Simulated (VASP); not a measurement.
Input of a VASP 6.6.1 run:

INCAR

```
SYSTEM = ErCl
  ALGO = Normal
  EDIFF = 1E-6
  ENCUT = 500
  GGA = PE
  GGA_COMPAT = .False.
  ISIF = 2
  ISMEAR = 0
  LASPH = .True.
  LCHARG = .False.
  LMAXMIX = 6
  LREAL = .False.
  LWAVE = .False.
  NBANDS = 15
  NELM = 200
  PREC = Accurate
  SIGMA = 0.1
```

The input KPOINTS:

```
k-points
0
Gamma
  18 18 18
  0 0 0
```

POSCAR

```
ErCl
1.0
    0.0000000000      2.7583139431      2.7583139431
    2.7583139431      0.0000000000      2.7583139431
    2.7583139431      2.7583139431      0.0000000000
Er Cl
1 1
Direct
    0.5000000000      0.5000000000      0.5000000000
    0.0000000000      0.0000000000      0.0000000000
```

Potentials or basis: VASP PAW PBE potentials, release 64 (Er_3, Cl), 4f in core.

Run with:

```sh
$ cat potpaw_PBE.64/Er_3/POTCAR potpaw_PBE.64/Cl/POTCAR > POTCAR
$ mpirun -np 1 vasp_std > vasp.out
```

(1) Estimate the band gap on the k mesh.

(2) Predict the pressure.

## Answers

(1) zero (bands 8 and 9 overlap by 1.93 eV).

(2) 0.3 GPa.

Caveat: spin-orbit coupling is left out, which moves the levels of the heavy elements; the 4f electrons are frozen in the core, so they carry no moment and show no levels; the run has no spin polarisation.

The PBE single point behind this (2 atoms in its input) took 89 s on one MPI rank of Intel Xeon Platinum 8259CL (Skylake/Cascade Lake). The host was shared, so the time is rough.
